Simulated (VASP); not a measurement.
# Zn4Si4As7F (a cell with a defect) in VASP: a series of runs

Runs on Zn4Si4As7F (a cell with a defect). Level: PBEsol. Tasks: single point.

Everything below comes from runs of VASP 6.6.1. Logs are shortened: lines on timing, memory, paths and dates and some standing lists are left out, and cuts for length are marked.

### Step 1. The cell of the first run

The cell holds a defect, 16 atoms: a = 5.586 Å, b = 5.586 Å, c = 10.916 Å, α = 90.00°, β = 90.00°, γ = 90.01°.

### Step 2. Single point, PBEsol

Input file INCAR:

```
PREC = Accurate
ENCUT = 520
EDIFF = 1E-6
ISMEAR = -1
SIGMA = 0.05
LREAL = False
LASPH = True
NELM = 120
ALGO = Normal
ISIF = 2
LWAVE = False
LCHARG = False
GGA = PS
NBANDS = 67
GGA_COMPAT = False
```

Input file KPOINTS:

```
Automatic mesh
0
Gamma
  2 2 2
  0.5 0.5 0.5
```

Input file POSCAR:

```
Zn4Si4As7F
1.0
    5.5856630000     -0.0003710000     -0.0000990000
   -0.0003710000      5.5856630000     -0.0000990000
   -0.0001930000     -0.0001930000     10.9157120000
Zn Si As F
4 4 7 1
Direct
    0.9931310000      0.0078090000      0.0014150000
    0.0064670000      0.5127300000      0.2541020000
    0.4976850000      0.0021640000      0.7540470000
    0.4986330000      0.5008720000      0.4972300000
    0.9972150000      0.9855320000      0.4935260000
    0.4960210000      0.0039620000      0.2518420000
    0.5035750000      0.5026600000      0.9998530000
    0.9989360000      0.5000410000      0.7501290000
    0.2600790000      0.2561200000      0.1284920000
    0.7451540000      0.7453170000      0.1268680000
    0.7587310000      0.2346810000      0.3686240000
    0.2451980000      0.7532370000      0.3714610000
    0.2483030000      0.7364290000      0.8800520000
    0.7704330000      0.7546430000      0.6225100000
    0.7408050000      0.2659410000      0.8737440000
    0.2414430000      0.2520140000      0.6272200000
```

Potentials or basis: VASP PAW PBE potentials, release 64 (Zn, Si, As, F).

Launch:

```
$ cat potpaw_PBE.64/Zn/POTCAR potpaw_PBE.64/Si/POTCAR potpaw_PBE.64/As/POTCAR potpaw_PBE.64/F/POTCAR > POTCAR
$ mpirun -np 1 vasp_std > vasp.out
```

OUTCAR:

```text
PREC = Accurate
   ENCUT = 520
   EDIFF = 1E-6
   ISMEAR = -1
   LREAL = False
   LASPH = True
   NELM = 120
   ISIF = 2
   GGA = PS

 ion  position               nearest neighbor table
   1  0.993  0.008  0.001-  10 2.44  15 2.45   9 2.46  13 2.47
   2  0.006  0.513  0.254-  12 2.29  10 2.40  11 2.43   9 2.44
   3  0.498  0.002  0.754-  15 2.39  16 2.43  13 2.46  14 2.51
   4  0.499  0.501  0.497-  12 2.42  16 2.45  14 2.49  11 2.51
   5  0.997  0.986  0.494-  14 2.29  12 2.32  11 2.36  16 2.49
   6  0.496  0.004  0.252-  11 2.33   9 2.35  12 2.37  10 2.43
[... 8 lines left out ...]
  15  0.741  0.266  0.874-   7 2.32   8 2.37   3 2.39   1 2.45
  16  0.241  0.252  0.627-   8 2.36   3 2.43   4 2.45   5 2.49

  LATTYP: Found a base centered monoclinic cell.
 ALAT       =     7.8987956987
 B/A-ratio  =     1.0001328486
 C/A-ratio  =     1.3819463650
 COS(beta)  =    -0.0000500717

  Lattice vectors:

 A1 = (   5.5856630000,  -0.0003710000,  -0.0000990000)
 A2 = (  -0.0003710000,   5.5856630000,  -0.0000990000)
 A3 = (  -0.0001930000,  -0.0001930000,  10.9157120000)

Analysis of symmetry for initial positions (statically):
=====================================================================
 Subroutine PRICEL returns:
 Original cell was already a primitive cell.

 Routine SETGRP: Setting up the symmetry group for a
 base centered monoclinic supercell.

 Subroutine GETGRP returns: Found  1 space group operations
 (whereof  1 operations were pure point group operations)
 out of a pool of  4 trial point group operations.

The static configuration has the point symmetry C_1 .

Analysis of symmetry for dynamics (positions and initial velocities):
=====================================================================
 Subroutine PRICEL returns:
 Original cell was already a primitive cell.

 Routine SETGRP: Setting up the symmetry group for a
 base centered monoclinic supercell.

 Subroutine GETGRP returns: Found  1 space group operations
 (whereof  1 operations were pure point group operations)
 out of a pool of  4 trial point group operations.

The dynamic configuration has the point symmetry C_1 .

 Subroutine INISYM returns: Found  1 space group operations
 (whereof  1 operations are pure point group operations),
 and found     1 'primitive' translations

----------------------------------------------------------------------------------------

                                     Primitive cell

  volume of cell :     340.5662

  direct lattice vectors                    reciprocal lattice vectors
     5.585663000 -0.000371000 -0.000099000     0.179029778  0.000011891  0.000003166
    -0.000371000  5.585663000 -0.000099000     0.000011891  0.179029778  0.000003166
    -0.000193000 -0.000193000 10.915712000     0.000001624  0.000001624  0.091611065

  length of vectors
     5.585663013  5.585663013 10.915712003     0.179029778  0.179029778  0.091611065

  position of ions in fractional coordinates (direct lattice)
     0.993131000  0.007809000  0.001415000
     0.006467000  0.512730000  0.254102000
     0.497685000  0.002164000  0.754047000
     0.498633000  0.500872000  0.497230000
     0.997215000  0.985532000  0.493526000
     0.496021000  0.003962000  0.251842000
[... 8 lines left out ...]
     0.740805000  0.265941000  0.873744000
     0.241443000  0.252014000  0.627220000

  ion indices of the primitive-cell ions
   primitive index   ion index
                 1           1
                 2           2
                 3           3
                 4           4
                 5           5
                 6           6
[... 8 lines left out ...]
                15          15
                16          16

----------------------------------------------------------------------------------------

 KPOINTS: Automatic mesh

Automatic generation of k-mesh.
 Grid dimensions read from file:
 generate k-points for:    2    2    2

 Generating k-lattice:

  Cartesian coordinates                     Fractional coordinates (reciprocal lattice)
     0.089514889  0.000005946  0.000001583     0.500000000  0.000000000  0.000000000
     0.000005946  0.089514889  0.000001583     0.000000000  0.500000000  0.000000000
     0.000000812  0.000000812  0.045805532    -0.000000000 -0.000000000  0.500000000

  Length of vectors
     0.089514889  0.089514889  0.045805532

  Shift w.r.t. Gamma in fractional coordinates (k-lattice)
     0.500000000  0.500000000  0.500000000

 Subroutine IBZKPT returns following result:
 ===========================================

 Found      4 irreducible k-points:

 Following reciprocal coordinates:
            Coordinates               Weight
  0.250000  0.250000  0.250000      2.000000
 -0.250000  0.250000  0.250000      2.000000
 -0.250000  0.250000 -0.250000      2.000000
 -0.250000 -0.250000  0.250000      2.000000
   k-points           NKPTS =      4   k-points in BZ     NKDIM =      4   number of bands    NBANDS=     67
   number of dos      NEDOS =    301   number of ions     NIONS =     16
   total plane-waves  NPLWV = 148176
   dimension x,y,z NGX =    42 NGY =   42 NGZ =   84
   dimension x,y,z NGXF=    84 NGYF=   84 NGZF=  168
   ions per type =               4   4   7   1
   NGX,Y,Z   is equivalent  to a cutoff of  12.50, 12.50, 12.79 a.u.
   NGXF,Y,Z  is equivalent  to a cutoff of  25.00, 25.00, 25.59 a.u.
 SYSTEM =  unknown system
   PREC   = accura    normal or accurate (medium, high low for compatibility)
   ISTART =      0    job   : 0-new  1-cont  2-samecut
   ICHARG =      2    charge: 1-file 2-atom 10-const
   ISPIN  =      1    spin polarized calculation?
   LNONCOLLINEAR =      F non collinear calculations
   LSORBIT =      F    spin-orbit coupling
   LASPH  =      T    aspherical Exc in radial PAW
   ENCUT  =  520.0 eV  38.22 Ry    6.18 a.u.  10.39 10.39 20.30*2*pi/ulx,y,z
   NELM   =    120;   NELMIN=  2; NELMDL= -5     # of ELM steps
   EDIFF  = 0.1E-05   stopping-criterion for ELM
   LREAL  =      F    real-space projection
   EDIFFG = 0.1E-04   stopping-criterion for IOM
   NSW    =      0    number of steps for IOM
   IBRION =     -1    ionic relax: 0-MD 1-quasi-New 2-CG
   NFREE  =      0    steps in history (QN), initial steepest desc. (CG)
   ISIF   =      2    stress and relaxation
   ISYM   =      2    0-nonsym 1-usesym 2-fastsym
   POTIM  = 0.5000    time-step for ionic-motion
   TEBEG  =    0.0;   TEEND  =   0.0 temperature during run
   PSTRESS=    0.0 pullay stress
   NELECT =     106.0000    total number of electrons
   NUPDOWN=      -1.0000    fix difference up-down
   EMIN   =  10.00;   EMAX   =-10.00  energy-range for DOS
   EFERMI =   0.00;   METHOD = LEGACY
   ISMEAR =    -1;   SIGMA  =   0.05  broadening in eV -4-tet -1-fermi 0-gaus
   EFERMI_NEDOS =   21; number of points for ismear=-14 and -15
   IALGO  =     38    algorithm
   IMIX   =      4    mixing-type and parameters
     AMIX     =   0.40;   BMIX     =  1.00
     AMIX_MAG =   1.60;   BMIX_MAG =  1.00
  volume/ion in A,a.u.               =      21.29       143.64
  Fermi-wavevector in a.u.,A,eV,Ry     =   1.109455  2.096566 16.747274  1.230890
  Thomas-Fermi vector in A             =   2.245995
   LORBIT       =      0    0 simple, 1 ext, 2 COOP (PROOUT), +10 PAW based schemes
   GGA     = PS    functional components
   LHFCALC =     F    Hartree Fock is set to
   AEXX    =    0.0000 exact exchange contribution
   IVDW    =     0    specifies the selected vdW correction
   LEPSILON=     F    determine dielectric tensor
   LRPA    =     F    only Hartree local field effects (RPA)
 non-spin polarized calculation
  energy-cutoff  :      520.00
  volume of cell :      340.57
 maximum number of plane-waves:      9174
 NGX is ok and might be reduce to    42
   NGX = 21   NGY = 21   NGZ = 41

 number of electron     106.0000020 magnetization

 Free energy of the ion-electron system (eV)
  ---------------------------------------------------
  ext. energy  EPLUGINS =         0.00000000
  ---------------------------------------------------
  free energy    TOTEN  =       -69.34462405 eV

  energy without entropy =      -69.34083179  energy(sigma->0) =      -69.34272792

 E-fermi :   3.9623     XC(G=0):  -9.5609

 val. band max:        3.6802095100   @ k =  -0.2500   0.2500  -0.2500
 cond. band min:       4.2121425470   @ k =   0.2500   0.2500   0.2500
 fundamental gap:      0.5319330370
 Fermi energy:         3.9622903318

 k-point     1 :       0.2500    0.2500    0.2500
  band No.  band energies     occupation
      1     -19.6141      2.00000
      2      -9.3597      2.00000
      3      -8.8646      2.00000
      4      -8.4213      2.00000
      5      -7.9318      2.00000
      6      -7.7697      2.00000
[... 57 lines left out ...]
     64       7.1622      0.00000
     65       7.4305      0.00000

 k-point     2 :      -0.2500    0.2500    0.2500
  band No.  band energies     occupation
      1     -19.6141      2.00000
      2      -9.3579      2.00000
      3      -8.8904      2.00000
      4      -8.3703      2.00000
      5      -7.9596      2.00000
      6      -7.7711      2.00000
[... 57 lines left out ...]
     64       7.1562      0.00000
     65       7.4475      0.00000

 k-point     3 :      -0.2500    0.2500   -0.2500
  band No.  band energies     occupation
      1     -19.6141      2.00000
      2      -9.3370      2.00000
      3      -8.9592      2.00000
      4      -8.2928      2.00000
      5      -7.9362      2.00000
      6      -7.7471      2.00000
[... 57 lines left out ...]
     64       7.0515      0.00000
     65       7.3536      0.00000

 k-point     4 :      -0.2500   -0.2500    0.2500
  band No.  band energies     occupation
      1     -19.6141      2.00000
      2      -9.3275      2.00000
      3      -8.9820      2.00000
      4      -8.1894      2.00000
      5      -8.0303      2.00000
      6      -7.8112      2.00000
[... 57 lines left out ...]
     64       6.9383      0.00000
     65       7.3461      0.00000
 [bands above 65 left out]

------------------------ aborting loop because EDIFF is reached ----------------------------------------

  FORCE on cell =-STRESS in cart. coord.  units (eV):
  Direction    XX          YY          ZZ          XY          YZ          ZX
  --------------------------------------------------------------------------------------
  -------------------------------------------------------------------------------------
  Total        0.1460109      0.4980015     -2.0137830      0.8827390      1.7772189      1.0925114
  in kB        0.6869014      2.3428241     -9.4737458      4.1528032      8.3608415      5.1396674
  external PRESSURE =      -2.1480068 kB  Pullay stress =       0.0000000 kB

 VOLUME and BASIS-vectors are now :
 -----------------------------------------------------------------------------
  energy-cutoff  :      520.00
  volume of cell :      340.57
      direct lattice vectors                 reciprocal lattice vectors
     5.585663000 -0.000371000 -0.000099000     0.179029778  0.000011891  0.000003166
    -0.000371000  5.585663000 -0.000099000     0.000011891  0.179029778  0.000003166
    -0.000193000 -0.000193000 10.915712000     0.000001624  0.000001624  0.091611065

 POSITION                                       TOTAL-FORCE (eV/Angst)
 -----------------------------------------------------------------------------------
      5.54729      0.04325      0.01535         0.126924     -0.019546      0.046781
      0.03588      2.86389      2.77365        -0.433453     -0.695420     -0.619484
      2.77975      0.01176      8.23091        -0.145774     -0.087386     -0.441660
      2.78491      2.79742      5.42752         0.262290     -0.388989      0.217618
      5.56965      5.50438      5.38699         0.575703      1.020455      0.214607
      2.77056      0.02190      2.74899         0.239877     -0.490707     -0.513251
[... 8 lines left out ...]
      4.13762      1.48501      9.53744         0.387222     -0.029113     -0.192751
      1.34840      1.40745      6.84650         0.174026      0.075931      0.074305
 -----------------------------------------------------------------------------------
    total drift:                                0.002613     -0.000308     -0.000765

  FREE ENERGIE OF THE ION-ELECTRON SYSTEM (eV)
  ---------------------------------------------------
  free  energy   TOTEN  =       -69.3446240502 eV

  energy  without entropy=      -69.3408317943  energy(sigma->0) =      -69.34272792
```

Wall time 2.5 min (1 thread of Intel Xeon 8481C, shared host); peak memory 0.4 GiB.

What came out:

| Property | Result |
| --- | --- |
| Free energy | -69.3446 eV |
| Pressure | -0.2 GPa |
| Largest force | 1.236 eV/Å |
| Band gap on the k mesh | 0.53 eV |

Forces in eV/Å, atoms in the order of the input:
```
Zn   0.127 -0.020  0.047
Zn  -0.433 -0.695 -0.619
Zn  -0.146 -0.087 -0.442
Zn   0.262 -0.389  0.218
Si   0.576  1.020  0.215
Si   0.240 -0.491 -0.513
Si  -0.154 -0.041  0.517
Si   0.667 -0.372 -0.277
As  -0.227 -0.041 -0.376
As  -0.472  0.518 -0.022
As  -0.336  0.076  0.757
As   0.780  0.288  0.545
As  -0.338  0.535 -0.358
As  -1.106 -0.348  0.428
As   0.387 -0.029 -0.193
F    0.174  0.076  0.074
```

Stress tensor (GPa, compression positive):
```
 0.07  0.42  0.51
 0.42  0.23  0.84
 0.51  0.84 -0.95
```

Levels at points of the mesh, in eV from the valence-band top:
```tsv
k point	band 51	band 52	band 53	band 54	band 55	band 56
(0.25, 0.25, 0.25)	-1.41	-0.94	-0.01	0.53	1.34	1.50
```

Caveat: the k points lie up to 0.56 Å⁻¹ apart; the PAW data sets were made with another functional, which shifts forces and pressure a little.

### Step 3. Single point, PBEsol

Input file INCAR:

```
SYSTEM = Zn4Si4As7F
ALGO = Normal ; EDIFF = 1E-6
ENCUT = 520 ; GGA = PS
GGA_COMPAT = .False. ; ISIF = 2
ISMEAR = -1 ; LASPH = .True.
LCHARG = .False. ; LREAL = .False.
LWAVE = .False. ; NBANDS = 67
NELM = 120 ; PREC = Accurate
SIGMA = 0.05
```

Input file KPOINTS:

```
k-points
0
Gamma
  2 2 2
  0 0 0
```

POSCAR is that of step 2.

Potentials or basis: VASP PAW PBE potentials, release 64 (Zn, Si, As, F).

Launch:

```
$ cat potpaw_PBE.64/Zn/POTCAR potpaw_PBE.64/Si/POTCAR potpaw_PBE.64/As/POTCAR potpaw_PBE.64/F/POTCAR > POTCAR
$ mpirun -np 1 vasp_std > vasp.out
```

Wall time 4.3 min (1 thread of Intel Xeon 8481C, shared host); peak memory 0.45 GiB.

It converged, with:

* Free energy: -69.2554 eV
* Pressure: 0.2 GPa
* Largest force: 1.053 eV/Å
* Band gap on the k mesh: zero (bands 53 and 54 overlap by 0.17 eV)

Forces on the atoms (eV/Å):
```
Zn   0.063 -0.032  0.049
Zn  -0.499 -0.686 -0.624
Zn  -0.186 -0.056 -0.356
Zn   0.221 -0.426  0.147
Si   0.395  0.937  0.080
Si   0.264 -0.456 -0.520
Si  -0.136 -0.085  0.503
Si   0.522 -0.312 -0.179
As  -0.075 -0.020 -0.341
As  -0.419  0.521 -0.021
As  -0.335  0.061  0.802
As   0.730  0.284  0.681
As  -0.367  0.557 -0.520
As  -0.815 -0.342  0.438
As   0.352 -0.052 -0.255
F    0.284  0.109  0.116
```

Stress tensor (GPa, compression positive):
```
 0.53  0.46  0.51
 0.46  0.06  0.88
 0.51  0.88 -0.02
```

Levels at points of the mesh, in eV from the Fermi level:
```csv
k point,band 50,band 51,band 52,band 53,band 54,band 55,band 56,band 57
"(0.00, 0.00, 0.00)",-1.62,-1.41,-1.18,-0.94,0.31,0.55,0.57,0.63
"(0.50, 0.00, 0.00)",-1.89,-1.85,-1.44,-0.31,0.25,1.00,1.34,1.67
"(0.00, 0.50, 0.00)",-1.95,-1.87,-1.61,0.09,0.34,0.85,1.34,1.53
"(0.50, 0.50, 0.00)",-1.58,-1.45,-1.42,-1.08,0.23,0.58,0.62,1.17
"(0.00, 0.00, 0.50)",-2.07,-1.45,-1.40,-0.15,-0.08,0.60,0.93,1.11
"(0.50, 0.00, 0.50)",-2.37,-2.01,-1.63,-0.28,0.14,1.42,1.54,1.82
"(0.00, 0.50, 0.50)",-2.32,-1.96,-1.85,0.07,0.39,1.10,1.40,1.79
"(0.50, 0.50, 0.50)",-1.77,-1.75,-1.65,-0.40,-0.07,1.11,1.29,1.50
```

Caveat: the k points lie up to 0.56 Å⁻¹ apart; the PAW data sets were made with another functional, which shifts forces and pressure a little.

The gap in the log of VASP goes by the Fermi energy; the results here count the filled bands.